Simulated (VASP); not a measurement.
# Sr (Fm-3m) in VASP: a series of runs

Runs on Sr. Level: PBEsol. Tasks: single point, relaxation of cell and atoms.

Everything below comes from runs of VASP 6.6.1. Logs are shortened: lines on timing, memory, paths and dates and some standing lists are left out, and cuts for length are marked.

## (1) The cell of the first run

Symmetry: Fm-3m, No. 225, cubic system. Conventional cell: a = 5.878 Å, b = 5.878 Å, c = 5.878 Å, α = 90.00°, β = 90.00°, γ = 90.00°. Sr (site symmetry m-3m) has 12 Sr at 4.16 Å within 5.5 Å.

## (2) Single point, PBEsol

Contents of INCAR:

```
  PREC = Accurate
  ENCUT = 520
  EDIFF = 1E-6
  ISMEAR = -1
  SIGMA = 0.05
  LREAL = F
  LASPH = T
  NELM = 60
  ALGO = Normal
  ISIF = 2
  LWAVE = F
  LCHARG = F
  GGA = PS
  NBANDS = 11
```

Contents of KPOINTS:

```
regular mesh
0
Gamma
  11 11 11
```

Contents of POSCAR:

```
Sr
1.0
    0.0000000000      2.9389979303      2.9389979303
    2.9389979303      0.0000000000      2.9389979303
    2.9389979303      2.9389979303      0.0000000000
Sr
1
Direct
    0.0000000000      0.0000000000      0.0000000000
```

Potentials or basis: VASP PAW PBE potentials, release 64 (Sr_sv).

On the command line:

```
$ cat potpaw_PBE.64/Sr_sv/POTCAR > POTCAR
$ mpirun -np 1 vasp_std > vasp.out
```

OUTCAR:

```text
PREC = Accurate
   ENCUT = 520
   EDIFF = 1E-6
   ISMEAR = -1
   LREAL = F
   LASPH = T
   NELM = 60
   ISIF = 2
   GGA = PS

 ion  position               nearest neighbor table
   1  0.000  0.000  0.000-

  LATTYP: Found a face centered cubic cell.
 ALAT       =     5.8779958606

  Lattice vectors:

 A1 = (   0.0000000000,   2.9389979303,   2.9389979303)
 A2 = (   2.9389979303,   0.0000000000,   2.9389979303)
 A3 = (   2.9389979303,   2.9389979303,   0.0000000000)

Analysis of symmetry for initial positions (statically):
=====================================================================
 Subroutine PRICEL returns:
 Original cell was already a primitive cell.

 Routine SETGRP: Setting up the symmetry group for a
 face centered cubic supercell.

 Subroutine GETGRP returns: Found 48 space group operations
 (whereof 48 operations were pure point group operations)
 out of a pool of 48 trial point group operations.

The static configuration has the point symmetry O_h .

Analysis of symmetry for dynamics (positions and initial velocities):
=====================================================================
 Subroutine PRICEL returns:
 Original cell was already a primitive cell.

 Routine SETGRP: Setting up the symmetry group for a
 face centered cubic supercell.

 Subroutine GETGRP returns: Found 48 space group operations
 (whereof 48 operations were pure point group operations)
 out of a pool of 48 trial point group operations.

The dynamic configuration has the point symmetry O_h .

 Subroutine INISYM returns: Found 48 space group operations
 (whereof 48 operations are pure point group operations),
 and found     1 'primitive' translations

----------------------------------------------------------------------------------------

                                     Primitive cell

  volume of cell :      50.7724

  direct lattice vectors                    reciprocal lattice vectors
     0.000000000  2.938997930  2.938997930    -0.170126013  0.170126013  0.170126013
     2.938997930  0.000000000  2.938997930     0.170126013 -0.170126013  0.170126013
     2.938997930  2.938997930  0.000000000     0.170126013  0.170126013 -0.170126013

  length of vectors
     4.156370733  4.156370733  4.156370733     0.294666898  0.294666898  0.294666898

  position of ions in fractional coordinates (direct lattice)
     0.000000000  0.000000000  0.000000000

  ion indices of the primitive-cell ions
   primitive index   ion index
                 1           1

----------------------------------------------------------------------------------------

 KPOINTS: regular mesh

Automatic generation of k-mesh.
 Grid dimensions read from file:
 generate k-points for:   11   11   11

 Generating k-lattice:

  Cartesian coordinates                     Fractional coordinates (reciprocal lattice)
    -0.015466001  0.015466001  0.015466001     0.090909091  0.000000000  0.000000000
     0.015466001 -0.015466001  0.015466001     0.000000000  0.090909091  0.000000000
     0.015466001  0.015466001 -0.015466001     0.000000000  0.000000000  0.090909091

  Length of vectors
     0.026787900  0.026787900  0.026787900

  Shift w.r.t. Gamma in fractional coordinates (k-lattice)
     0.000000000  0.000000000  0.000000000

 Subroutine IBZKPT returns following result:
 ===========================================

 Found     56 irreducible k-points:

 Following reciprocal coordinates:
            Coordinates               Weight
  0.000000  0.000000  0.000000      1.000000
  0.090909  0.000000  0.000000      8.000000
  0.181818  0.000000  0.000000      8.000000
  0.272727  0.000000  0.000000      8.000000
  0.363636  0.000000  0.000000      8.000000
  0.454545  0.000000  0.000000      8.000000
[... 16 lines left out ...]
 -0.272727  0.181818  0.000000     24.000000
 -0.181818  0.181818  0.000000     12.000000
 [... further k-points ...]
   k-points           NKPTS =     56   k-points in BZ     NKDIM =     56   number of bands    NBANDS=     11
   number of dos      NEDOS =    301   number of ions     NIONS =      1
   total plane-waves  NPLWV =  32768
   dimension x,y,z NGX =    32 NGY =   32 NGZ =   32
   dimension x,y,z NGXF=    64 NGYF=   64 NGZF=   64
   ions per type =               1
   NGX,Y,Z   is equivalent  to a cutoff of  12.80, 12.80, 12.80 a.u.
   NGXF,Y,Z  is equivalent  to a cutoff of  25.60, 25.60, 25.60 a.u.
 SYSTEM =  unknown system
   PREC   = accura    normal or accurate (medium, high low for compatibility)
   ISTART =      0    job   : 0-new  1-cont  2-samecut
   ICHARG =      2    charge: 1-file 2-atom 10-const
   ISPIN  =      1    spin polarized calculation?
   LNONCOLLINEAR =      F non collinear calculations
   LSORBIT =      F    spin-orbit coupling
   LASPH  =      T    aspherical Exc in radial PAW
   ENCUT  =  520.0 eV  38.22 Ry    6.18 a.u.   7.73  7.73  7.73*2*pi/ulx,y,z
   NELM   =     60;   NELMIN=  2; NELMDL= -5     # of ELM steps
   EDIFF  = 0.1E-05   stopping-criterion for ELM
   LREAL  =      F    real-space projection
   EDIFFG = 0.1E-04   stopping-criterion for IOM
   NSW    =      0    number of steps for IOM
   IBRION =     -1    ionic relax: 0-MD 1-quasi-New 2-CG
   NFREE  =      0    steps in history (QN), initial steepest desc. (CG)
   ISIF   =      2    stress and relaxation
   ISYM   =      2    0-nonsym 1-usesym 2-fastsym
   POTIM  = 0.5000    time-step for ionic-motion
   TEBEG  =    0.0;   TEEND  =   0.0 temperature during run
   PSTRESS=    0.0 pullay stress
   NELECT =      10.0000    total number of electrons
   NUPDOWN=      -1.0000    fix difference up-down
   EMIN   =  10.00;   EMAX   =-10.00  energy-range for DOS
   EFERMI =   0.00;   METHOD = LEGACY
   ISMEAR =    -1;   SIGMA  =   0.05  broadening in eV -4-tet -1-fermi 0-gaus
   EFERMI_NEDOS =   21; number of points for ismear=-14 and -15
   IALGO  =     38    algorithm
   IMIX   =      4    mixing-type and parameters
     AMIX     =   0.40;   BMIX     =  1.00
     AMIX_MAG =   1.60;   BMIX_MAG =  1.00
  volume/ion in A,a.u.               =      50.77       342.63
  Fermi-wavevector in a.u.,A,eV,Ry     =   0.952501  1.799966 12.344003  0.907259
  Thomas-Fermi vector in A             =   2.081070
   LORBIT       =      0    0 simple, 1 ext, 2 COOP (PROOUT), +10 PAW based schemes
   GGA     = PS    functional components
   LHFCALC =     F    Hartree Fock is set to
   AEXX    =    0.0000 exact exchange contribution
   IVDW    =     0    specifies the selected vdW correction
   LEPSILON=     F    determine dielectric tensor
   LRPA    =     F    only Hartree local field effects (RPA)
 non-spin polarized calculation
  energy-cutoff  :      520.00
  volume of cell :       50.77
 maximum number of plane-waves:      1387
   NGX = 15   NGY = 15   NGZ = 15

 number of electron      10.0000000 magnetization

 Free energy of the ion-electron system (eV)
  ---------------------------------------------------
  ext. energy  EPLUGINS =         0.00000000
  ---------------------------------------------------
  free energy    TOTEN  =        -1.84484349 eV

  energy without entropy =       -1.83671373  energy(sigma->0) =       -1.84077861

 E-fermi :   1.7908     XC(G=0):  -7.6834

 val. band max:        1.7830144888   @ k =  -0.2727   0.4545   0.1818
 cond. band min:       1.8584249634   @ k =  -0.3636   0.2727   0.0909
 fundamental gap:      0.0754104746
 Fermi energy:         1.7907762241

 k-point     1 :       0.0000    0.0000    0.0000
  band No.  band energies     occupation
      1     -34.6124      2.00000
      2     -16.4968      2.00000
      3     -16.4968      2.00000
      4     -16.4968      2.00000
      5      -2.0082      2.00000
      6       4.1877      0.00000
      7       4.1877      0.00000
      8       4.1877      0.00000
      9       5.7954      0.00000
     10       5.7954      0.00000
     11       9.1337      0.00000

 k-point     2 :       0.0909    0.0000    0.0000
  band No.  band energies     occupation
      1     -34.6108      2.00000
      2     -16.5185      2.00000
      3     -16.4997      2.00000
      4     -16.4997      2.00000
      5      -1.8641      2.00000
      6       3.9674      0.00000
      7       4.2558      0.00000
      8       4.2558      0.00000
      9       5.7031      0.00000
     10       5.7031      0.00000
     11       9.5033      0.00000

 k-point     3 :       0.1818    0.0000    0.0000
  band No.  band energies     occupation
      1     -34.6064      2.00000
      2     -16.5760      2.00000
      3     -16.5073      2.00000
      4     -16.5073      2.00000
      5      -1.4504      2.00000
      6       3.4708      0.00000
      7       4.3717      0.00000
      8       4.3717      0.00000
      9       5.6003      0.00000
     10       5.6003      0.00000
     11       9.5296      0.00000

 k-point     4 :       0.2727    0.0000    0.0000
  band No.  band energies     occupation
      1     -34.6006      2.00000
      2     -16.6499      2.00000
      3     -16.5172      2.00000
      4     -16.5172      2.00000
      5      -0.8264      2.00000
      6       2.9226      0.00000
      7       4.3214      0.00000
      8       4.3214      0.00000
      9       5.8305      0.00000
     10       5.8305      0.00000
     11       8.7463      0.00000

 k-point     5 :       0.3636    0.0000    0.0000
  band No.  band energies     occupation
      1     -34.5953      2.00000
      2     -16.7164      2.00000
      3     -16.5263      2.00000
      4     -16.5263      2.00000
      5      -0.1050      2.00000
      6       2.4209      0.00001
      7       4.1511      0.00000
      8       4.1511      0.00000
      9       6.3688      0.00000
     10       6.3688      0.00000
     11       8.1918      0.00000
[... 211 lines left out ...]
 k-point    21 :      -0.4545    0.1818    0.0000
  band No.  band energies     occupation
      1     -34.5893      2.00000
      2     -16.7343      2.00000
      3     -16.5840      2.00000
      4     -16.5475      2.00000
      5       1.0895      2.00000
      6       1.8707      0.33633
      7       3.3334      0.00000
      8       4.4504      0.00000
      9       6.7193      0.00000
     10       6.8412      0.00000
     11       7.6175      0.00000

 k-point    22 :      -0.3636    0.1818    0.0000
  band No.  band energies     occupation
      1     -34.5903      2.00000
      2     -16.7217      2.00000
      3     -16.5894      2.00000
      4     -16.5385      2.00000
      5       0.7895      2.00000
      6       2.1518      0.00146
      7       3.2897      0.00000
      8       4.4526      0.00000
      9       6.2169      0.00000
     10       7.0866      0.00000
     11       7.9043      0.00000

 k-point    23 :      -0.2727    0.1818    0.0000
  band No.  band energies     occupation
      1     -34.5938      2.00000
      2     -16.6865      2.00000
      3     -16.5811      2.00000
      4     -16.5263      2.00000
      5       0.0895      2.00000
      6       2.6133      0.00000
      7       3.4095      0.00000
      8       4.5875      0.00000
      9       5.5169      0.00000
     10       7.0849      0.00000
     11       8.5221      0.00000

 k-point    24 :      -0.1818    0.1818    0.0000
  band No.  band energies     occupation
      1     -34.5987      2.00000
      2     -16.6431      2.00000
      3     -16.5579      2.00000
      4     -16.5148      2.00000
      5      -0.6040      2.00000
      6       2.9476      0.00000
      7       3.8037      0.00000
      8       4.8348      0.00000
      9       4.9521      0.00000
     10       6.5153      0.00000
     11       9.3999      0.00000

 [... further k-points ...]

------------------------ aborting loop because EDIFF is reached ----------------------------------------

  FORCE on cell =-STRESS in cart. coord.  units (eV):
  Direction    XX          YY          ZZ          XY          YZ          ZX
  --------------------------------------------------------------------------------------
  -------------------------------------------------------------------------------------
  Total        0.0942194      0.0942194      0.0942194      0.0000000     -0.0000000     -0.0000000
  in kB        2.9731923      2.9731923      2.9731923      0.0000000     -0.0000000     -0.0000000
  external PRESSURE =       2.9731923 kB  Pullay stress =       0.0000000 kB

 VOLUME and BASIS-vectors are now :
 -----------------------------------------------------------------------------
  energy-cutoff  :      520.00
  volume of cell :       50.77
      direct lattice vectors                 reciprocal lattice vectors
     0.000000000  2.938997930  2.938997930    -0.170126013  0.170126013  0.170126013
     2.938997930  0.000000000  2.938997930     0.170126013 -0.170126013  0.170126013
     2.938997930  2.938997930  0.000000000     0.170126013  0.170126013 -0.170126013

 POSITION                                       TOTAL-FORCE (eV/Angst)
 -----------------------------------------------------------------------------------
      0.00000      0.00000      0.00000         0.000000      0.000000      0.000000
 -----------------------------------------------------------------------------------
    total drift:                                0.000000      0.000000      0.000000

  FREE ENERGIE OF THE ION-ELECTRON SYSTEM (eV)
  ---------------------------------------------------
  free  energy   TOTEN  =        -1.8448434876 eV

  energy  without entropy=       -1.8367137251  energy(sigma->0) =       -1.84077861
```

Run time: 29 s. Hardware: 1 thread of Oxide Virtual Turin-like, shared host; peak memory 0.15 GiB.

Results:

| Item | Value |
| --- | --- |
| Free energy | -1.8448 eV |
| Pressure | 0.3 GPa |

Caveat: the PAW data sets were made with another functional, which shifts forces and pressure a little.

(Part 1 of 2 ends here.)
